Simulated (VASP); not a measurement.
Runs of VASP 6.6.1 on B. The structure is that of space group Pm-3m (No. 221), or close to it. The cells are those of the table. 

```csv
task,k mesh,gap on the mesh (eV),pressure (GPa)
single point,14 × 14 × 14,none,0.3
single point,5 × 5 × 5,none,3.5
electric field gradients,25 × 25 × 25,none,-0.3
single point,18 × 18 × 18,none,(a)
single point,9 × 9 × 9,none,(b)
```

Alike in all rows: level PBE; potentials or basis VASP PAW PBE potentials, release 64 (B); no spin polarisation; cell a = 1.886 Å, 1 atom; cutoff (eV) 520; smearing fermi-dirac 0.05 eV.

**Question.** Estimate the missing entries.

**Answer.** (a) 0.1; (b) 1.4.

Caveats: some runs use coarse meshes.

A gap of «none» marks levels without a gap at the run's occupations.

Timing: 5 timed runs behind this needed 1.2 to 6.4 s of wall time each (median 2.3 s), on one MPI rank of Intel Xeon Platinum 8559C (Emerald Rapids). Launch command: `mpirun -np 1 vasp_std > vasp.out`. The hosts were shared with other jobs.
